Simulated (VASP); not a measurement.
Set up this calculation in VASP 6.6.1, as the native input.

| Quantity | Value |
| --- | --- |
| Task | relaxation of cell and atoms |
| Functional | r2SCAN |
| Potentials or basis | VASP PAW PBE potentials, release 64 (Hf_pv, N) |
| Cutoff | 600 eV |
| k mesh | 16 × 16 × 16 |
| Occupations | gaussian, width 0.1 eV |
| Spin | no spin polarisation |
| Dipole correction | no |
| Further INCAR settings | ALGO = Normal; EDIFF = 1e-06; IBRION = 2; EDIFFG = -0.005; NSW = 100; ISIF = 3 |

The system is HfN.

```xyz
2
Lattice="0.0000 2.2560 2.2560 2.2560 0.0000 2.2560 2.2560 2.2560 0.0000" Properties=species:S:1:pos:R:3 pbc="T T T"
Hf    0.0000    0.0000    0.0000
N     2.2560    2.2560    2.2560
```

One way to write it, as run:

POSCAR

```
HfN
1.0
    0.0000000000      2.2560000000      2.2560000000
    2.2560000000      0.0000000000      2.2560000000
    2.2560000000      2.2560000000      0.0000000000
Hf N
1 1
Direct
    0.0000000000      0.0000000000      0.0000000000
    0.5000000000      0.5000000000      0.5000000000
```

INCAR.step1

```
SYSTEM = HfN
  ALGO = Normal
  EDIFF = 1E-4
  ENCUT = 600
  GGA = PE
  ISMEAR = 0
  LASPH = .True.
  LCHARG = .False.
  LREAL = .False.
  LWAVE = .True.
  NELM = 60
  PREC = Accurate
  SIGMA = 0.1
```

INCAR.step2

```
SYSTEM = HfN
  ALGO = Normal
  EDIFF = 1E-6
  EDIFFG = -0.005
  ENCUT = 600
  IBRION = 2
  ISIF = 3
  ISMEAR = 0
  ISTART = 1
  LASPH = .True.
  LCHARG = .False.
  LMIXTAU = .True.
  LREAL = .False.
  LWAVE = .False.
  METAGGA = R2SCAN
  NELM = 60
  NSW = 100
  PREC = Accurate
  SIGMA = 0.1
```

KPOINTS

```
k-points
0
Gamma
  16 16 16
  0 0 0
```

Potentials or basis: VASP PAW PBE potentials, release 64 (Hf_pv, N).

Run with:

```console
$ cat potpaw_PBE.64/Hf_pv/POTCAR potpaw_PBE.64/N/POTCAR > POTCAR
$ cp INCAR.step1 INCAR
$ mpirun -np 1 vasp_std > vasp.out
$ cp INCAR.step2 INCAR
$ mpirun -np 1 vasp_std > vasp.out
```

It gave:

```json
{
  "Relaxed volume": "11.48 Å³/atom",
  "Relaxed cell": "a = 3.190 Å, b = 3.190 Å, c = 3.190 Å, α = 60.00°, β = 60.00°, γ = 60.00°",
  "Space group after relaxing (to 0.1 Å)": "Fm-3m (No. 225)",
  "Ionic steps": "3",
  "Pressure after relaxing": "0.1 GPa",
  "Band gap on the k mesh": "zero (an odd number of electrons rules out a gap without spin polarisation)"
}
```

Caveat: the PAW data sets were made with another functional, which shifts forces and pressure a little; spin-orbit coupling is left out, which moves the levels of the heavy elements; an odd number of electrons without spin polarisation forces a metal; a magnetic or distorted state may lie lower.

Wall time 4.7 min on 1 thread of Intel Xeon 8481C, with other jobs on the host, peak memory 0.21 GiB.
